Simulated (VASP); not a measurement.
Write the native input for VASP 6.6.1 that does the following.

| Item | Value |
| --- | --- |
| Task | single point |
| Functional | revPBE |
| Potentials or basis | VASP PAW PBE potentials, release 64 (Sn_d, O) |
| Cutoff | 600 eV |
| k mesh | 6 × 6 × 10 |
| Occupations | tetrahedron |
| Spin | no spin polarisation |
| Dipole correction | no |
| Further INCAR settings | ALGO = Normal; EDIFF = 1e-06; NBANDS = 35 |

The structure of SnO2 lies in POSCAR:

```
SnO2
1.0
    5.0951963195      0.0000000000      0.0000000000
    0.0000000000      5.0971492698      0.0000000000
    0.0000000000      0.0000000000      2.9056623593
Sn O
2 4
Direct
    0.5000000000      0.5000000000      0.5000000000
    0.0000000000      0.0000000000      0.0000000000
    0.3064962475      0.3066616298      0.0000000000
    0.8064962475      0.1933383702      0.5000000000
    0.1935037525      0.8066616298      0.5000000000
    0.6935037525      0.6933383702      0.0000000000
```

The input as run:

INCAR

```
PREC = Accurate ; ENCUT = 600
EDIFF = 1E-6 ; ISMEAR = -5
SIGMA = 0.05 ; LREAL = False
LASPH = True ; NELM = 120
ALGO = Normal ; ISIF = 2
LWAVE = False ; LCHARG = True
GGA = RE ; LELF = True
LVHAR = True ; NBANDS = 35
GGA_COMPAT = False
```

KPOINTS

```
Automatic mesh
0
Gamma
  6 6 10
```

Potentials or basis: VASP PAW PBE potentials, release 64 (Sn_d, O).

The run is started by

```bash
$ cat potpaw_PBE.64/Sn_d/POTCAR potpaw_PBE.64/O/POTCAR > POTCAR
$ mpirun -np 1 vasp_std > vasp.out
```

Results of the run:

The pressure is 13.1 GPa and the largest force is 0.419 eV/Å. The band gap on the k mesh is 1.37 eV.

Caveat: the stress differs along the axes, from -0 to 40 GPa; the PAW data sets were made with another functional, which shifts forces and pressure a little; spin-orbit coupling is left out, which moves the levels of the heavy elements.

It took 3.7 min on 1 thread of Oxide Virtual Turin-like Processor, with other jobs on the host, peak memory 0.34 GiB.
